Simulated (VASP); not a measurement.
# Bi in VASP: notebook, part 2 of 2

VASP 6.6.1. Earlier steps stand in the parts before.

### Step 3. Single point, PBE+D3(BJ)

INCAR

```
SYSTEM = Bi
ALGO = Normal
DIPOL = 0.5 0.5 0.500
EDIFF = 1E-6
ENCUT = 400
GGA = PE
GGA_COMPAT = .FALSE.
IDIPOL = 3
ISIF = 2
ISMEAR = 0
IVDW = 12
LASPH = .TRUE.
LCHARG = .FALSE.
LDIPOL = .TRUE.
LREAL = .FALSE.
LWAVE = .FALSE.
NBANDS = 22
NELM = 120
NELMDL = -8
PREC = Accurate
SIGMA = 0.1
```

KPOINTS

```
k-points
0
G
  6 6 1
  0 0 0
```

POSCAR

```
Bi
1.0
    4.2817809379      0.0000000000      0.0000000000
   -2.1408904689      3.7081310656      0.0000000000
    0.0000000000      0.0000000000     28.0000000000
Bi
2
Direct
    0.3333333333      0.6666666667      0.5290714286
    0.6666666667      0.3333333333      0.4709285714
```

Potentials or basis: VASP PAW PBE potentials, release 64 (Bi_d).

Launch:

```sh
$ cat potpaw_PBE.64/Bi_d/POTCAR > POTCAR
$ mpirun -np 1 vasp_std > vasp.out
```

OUTCAR:

```text
SYSTEM = Bi
   EDIFF = 1E-6
   ENCUT = 400
   GGA = PE
   ISIF = 2
   ISMEAR = 0
   IVDW = 12
   LASPH = .TRUE.
   LREAL = .FALSE.
   NELM = 120
   NELMDL = -8
   PREC = Accurate
 IVDW          = 12

 ion  position               nearest neighbor table
   1  0.333  0.667  0.529-   2 2.96   2 2.96   2 2.96
   2  0.667  0.333  0.471-   1 2.96   1 2.96   1 2.96

  LATTYP: Found a hexagonal cell.
 ALAT       =     4.2817809379
 C/A-ratio  =     6.5393350118

  Lattice vectors:

 A1 = (   4.2817809379,   0.0000000000,   0.0000000000)
 A2 = (  -2.1408904689,   3.7081310656,   0.0000000000)
 A3 = (   0.0000000000,   0.0000000000,  28.0000000000)

Analysis of symmetry for initial positions (statically):
=====================================================================
 Subroutine PRICEL returns:
 Original cell was already a primitive cell.

 Routine SETGRP: Setting up the symmetry group for a
 hexagonal supercell.

 Subroutine GETGRP returns: Found 12 space group operations
 (whereof 12 operations were pure point group operations)
 out of a pool of 24 trial point group operations.

The static configuration has the point symmetry D_3d.

Analysis of symmetry for dynamics (positions and initial velocities):
=====================================================================
 Subroutine PRICEL returns:
 Original cell was already a primitive cell.

 Routine SETGRP: Setting up the symmetry group for a
 hexagonal supercell.

 Subroutine GETGRP returns: Found 12 space group operations
 (whereof 12 operations were pure point group operations)
 out of a pool of 24 trial point group operations.

The dynamic configuration has the point symmetry D_3d.

 Subroutine INISYM returns: Found 12 space group operations
 (whereof 12 operations are pure point group operations),
 and found     1 'primitive' translations

[... 97 lines left out ...]
  volume/ion in A,a.u.               =     222.28      1500.04
  Fermi-wavevector in a.u.,A,eV,Ry     =   0.666504  1.259510  6.044082  0.444228
  Thomas-Fermi vector in A             =   1.740826
   LORBIT       =      0    0 simple, 1 ext, 2 COOP (PROOUT), +10 PAW based schemes
   GGA     = PE    functional components
   LHFCALC =     F    Hartree Fock is set to
   AEXX    =    0.0000 exact exchange contribution
   IVDW    =    12    specifies the selected vdW correction
   LEPSILON=     F    determine dielectric tensor
   LRPA    =     F    only Hartree local field effects (RPA)
 non-spin polarized calculation
 Gauss-broadening in eV      SIGMA  =   0.10
  energy-cutoff  :      400.00
  volume of cell :      444.57
 maximum number of plane-waves:      8106
 NGX is ok and might be reduce to    28

 dipolmoment           0.000000      0.000000     -0.000000 electrons x Angstroem

 number of electron      29.9999989 magnetization

 dipolmoment           0.000000      0.000000      0.000000 electrons x Angstroem

 Free energy of the ion-electron system (eV)
  ---------------------------------------------------
  ext. energy  EPLUGINS =         0.00000000
  ---------------------------------------------------
  free energy    TOTEN  =        -7.46209918 eV

  energy without entropy =       -7.46209881  energy(sigma->0) =       -7.46209899

 E-fermi :  -2.3987     XC(G=0):  -1.9884

 val. band max:       -2.7106786932   @ k =   0.0000   0.0000   0.0000
 cond. band min:      -2.0975291692   @ k =   0.0000   0.0000   0.0000
 fundamental gap:      0.6131495240
 Fermi energy:        -2.3987139516

 k-point     1 :       0.0000    0.0000    0.0000
  band No.  band energies     occupation
      1     -25.2577      2.00000
      2     -25.2577      2.00000
      3     -25.0963      2.00000
      4     -25.0963      2.00000
      5     -25.0612      2.00000
      6     -24.8655      2.00000
[... 164 lines left out ...]
     21       4.0722      0.00000
     22       4.7199      0.00000

------------------------ aborting loop because EDIFF is reached ----------------------------------------

 vacuum level on the upper side and lower side of the slab       (xc-potential included)        -0.006        -0.006

 Edisp (eV)   -0.45318

 E8    (eV) :    -0.2393

  FORCE on cell =-STRESS in cart. coord.  units (eV):
  Direction    XX          YY          ZZ          XY          YZ          ZX
  --------------------------------------------------------------------------------------
  -------------------------------------------------------------------------------------
  Total       0.93942     0.93942     1.54867     0.00000     0.00000     0.00000
  in kB       3.38559     3.38559     5.58126     0.00000     0.00000     0.00000
  external pressure =        4.12 kB  Pullay stress =        0.00 kB

 VOLUME and BASIS-vectors are now :
 -----------------------------------------------------------------------------
  energy-cutoff  :      400.00
  volume of cell :      444.57
      direct lattice vectors                 reciprocal lattice vectors
     4.281780938  0.000000000  0.000000000     0.233547679  0.134838815  0.000000000
    -2.140890469  3.708131066  0.000000000     0.000000000  0.269677631  0.000000000
     0.000000000  0.000000000 28.000000000     0.000000000  0.000000000  0.035714286

 POSITION                                       TOTAL-FORCE (eV/Angst)
 -----------------------------------------------------------------------------------
     -0.00000      2.47209     14.81400         0.000000      0.000000      0.984230
      2.14089      1.23604     13.18600        -0.000000      0.000000     -0.984230
 -----------------------------------------------------------------------------------
    total drift:                                0.000000      0.000000      0.000000

  FREE ENERGIE OF THE ION-ELECTRON SYSTEM (eV)
  ---------------------------------------------------
  free  energy   TOTEN  =        -7.9152798559 eV

  energy  without entropy=       -7.9152794898  energy(sigma->0) =       -7.91527967

 vacuum level on the upper side and lower side of the slab         1.650         1.650
```

Run time: 78 s. Hardware: 1 thread of AMD EPYC (Zen 3), shared host; peak memory 0.35 GiB.

Results:

```
Free energy                : -7.9153 eV
Largest force              : 0.984 eV/Å
Band gap on the k mesh     : 0.61 eV
Dispersion energy per atom : -0.227 eV
```

Forces in eV/Å, atoms in the order of the input:
```
Bi   0.000  0.000  0.984
Bi   0.000  0.000 -0.984
```

Caveat: spin-orbit coupling is left out, which moves the levels of the heavy elements.
